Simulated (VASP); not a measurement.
# P: single point with PBEsol+D3(BJ)

P:

```
P
1.0
    -1.69151    2.51517    1.88683
     1.69151   -2.51517    1.88683
     1.69151    2.51517   -1.88683
P
2
Direct
  0.80331 0.05331 0.75000
  0.19669 0.94669 0.25000
```

This cell differs from its parent crystal: strain +0.0150 x Voigt [0, 0, 1, 0, 0, 0].

```
Program                : VASP 6.6.1
Task                   : single point
Functional             : PBEsol
Dispersion             : D3(BJ)
Potentials or basis    : VASP PAW PBE potentials, release 64 (P)
Cutoff                 : 520 eV
k mesh                 : 18 × 18 × 18
Occupations            : gaussian, width 0.15 eV
Spin                   : no spin polarisation
Dipole correction      : no
Further INCAR settings : ALGO = Normal; EDIFF = 1e-06; NBANDS = 12
```

```yaml
Pressure: -5.6 GPa
Largest_force: 0.185 eV/Å
Band_gap_on_the_k_mesh: zero (bands 5 and 6 overlap by 0.99 eV)
Dispersion_energy_per_atom: -0.352 eV
```

Forces in eV/Å, atoms in the order of the input:
```
P    0.000  0.000 -0.185
P    0.000  0.000  0.185
```

Stress tensor (GPa, compression positive):
```
-4.96  0.00  0.00
 0.00 -5.08  0.00
 0.00  0.00 -6.78
```

Levels at points of the mesh, in eV from the Fermi level:
```tsv
k point	band 1	band 2	band 3	band 4	band 5	band 6	band 7	band 8	band 9	band 10
(0.00, 0.00, 0.00)	-16.31	-3.23	-3.15	-2.70	-2.30	1.38	2.40	3.95	5.24	6.44
(0.50, 0.00, 0.00)	-13.85	-11.09	-3.14	-1.72	-1.60	0.37	0.83	1.80	8.75	9.17
(0.00, 0.50, 0.00)	-12.38	-10.09	-6.42	-5.36	-5.16	0.33	6.50	7.14	8.41	9.42
(0.50, 0.50, 0.00)	-12.21	-12.21	-3.46	-3.46	-0.05	-0.05	0.04	0.04	10.24	10.24
(0.50, 0.50, 0.50)	-12.88	-8.39	-8.02	-5.34	-4.97	0.13	6.41	8.33	8.60	9.24
```

It took 99 s on 1 thread of Intel(R) Xeon(R) 6975P-C (Granite Rapids) (shared host), peak memory 0.36 GiB.

Caveat: the cell differs from its parent crystal (strain +0.0150 x Voigt [0, 0, 1, 0, 0, 0]); the cell stands under tension; the PAW data sets were made with another functional, which shifts forces and pressure a little.
